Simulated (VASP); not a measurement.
A run of VASP 6.6.1:

Contents of POSCAR:

```
SnTe2
1.0
    2.0883103871      1.2056865642      6.2909642669
   -2.0883103871      1.2056865642      6.2909642669
    0.0000000000     -2.4113731283      6.2909642669
Sn Te
1 2
Direct
    0.0072357118     -0.0015005374     -0.0041093505
    0.2166800046      0.2462632506      0.2712108115
    0.7765885345      0.7551329117      0.7326120321
```

The input INCAR.step1:

```
ALGO = Normal
EDIFF = 1E-4
ENCUT = 520
GGA = PE
ISMEAR = -1
LASPH = T
LCHARG = F
LREAL = F
LWAVE = T
NBANDS = 20
NELM = 60
PREC = Accurate
SIGMA = 0.19
```

INCAR.step2

```
ALGO = Normal
EDIFF = 1E-6
ENCUT = 520
ISIF = 2
ISMEAR = -1
ISTART = 1
LASPH = T
LCHARG = F
LMIXTAU = T
LREAL = F
LWAVE = F
METAGGA = R2SCAN
NBANDS = 20
NELM = 60
PREC = Accurate
SIGMA = 0.19
```

File KPOINTS:

```
k-points
0
Gamma
  4 4 4
```

Potentials or basis: VASP PAW PBE potentials, release 64 (Sn_d, Te).

Command:

```bash
$ cat potpaw_PBE.64/Sn_d/POTCAR potpaw_PBE.64/Te/POTCAR > POTCAR
$ cp INCAR.step1 INCAR
$ mpirun -np 1 vasp_std > vasp.out
$ cp INCAR.step2 INCAR
$ mpirun -np 1 vasp_std > vasp.out
```

Hardware: 1 thread of Intel(R) Xeon(R) Platinum 8488C (Sapphire Rapids) (shared host).

How long does it take, and how much memory?

Run time: 5.7 min on 1 thread of Intel(R) Xeon(R) Platinum 8488C (Sapphire Rapids), with other jobs on the host, peak memory 0.4 GiB. Counts: k points 36.
